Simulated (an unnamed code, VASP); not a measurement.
# One calculation of Na2IF, two programs

```
F I Na
1.0
     2.03770    1.17646    6.53856
    -2.03770    1.17646    6.53856
     0.00000   -2.35293    6.53856
F I Na
1 1 2
Cartesian
  2.0377 1.1765 6.5386
  0.0000 0.0000 9.8078
  0.0000 0.0000 5.3511
  0.0000 0.0000 14.2646
```

Alike in both runs: task single point; functional r2SCAN; k mesh 6 × 6 × 6; no spin polarisation.

|  | VASP | unnamed code |
| --- | --- | --- |
| version | VASP 6.6.1 | unnamed code |
| potentials or method | VASP PAW PBE potentials, release 64 (F, I, Na_pv) | plane waves, PAW |
| plane-wave cutoff (eV) | 520 | 500 |
| occupations | gaussian, width 0.01 eV | fixed |
| valence electrons in the cell | 28 | 42 |

The unnamed code gave:

```
gap on the k mesh at the Fermi level (eV)                     : 2.49
pressure (GPa)                                                : -1.4
traceless stress, the component that is largest in VASP (GPa) : 0.09
rms of the force components (eV/Å)                            : 0.033
```

Q: Which values does VASP return?

A: gap on the k mesh at the Fermi level (eV): 2.50; pressure (GPa): -1.6; traceless stress, the component that is largest in VASP (GPa): 0.09; rms of the force components (eV/Å): 0.035.

VASP's potentials were made for PBE, not for r2SCAN. Atom by atom the forces differ by 0.002 eV/Å (rms over components). VASP's potentials hold 28 valence electrons a cell and the unnamed code's 42, so a difference there can come from the potentials and not from the codes.

Spin-orbit coupling is off throughout.

Run times:

- unnamed code: 5.8 s of wall time on 2 threads of an Arm Neoverse V2, started by `dft run input.yaml --threads 2 --pin off --max-ram 2764MiB --backend cpu --events-out ev --progress --plain --runs-dir out`.

Each time is that of a single run on a host shared with other jobs, which can slow it. A run may also have computed things that aren't shown. The unnamed code was a development build. These times show the scale of the cost.
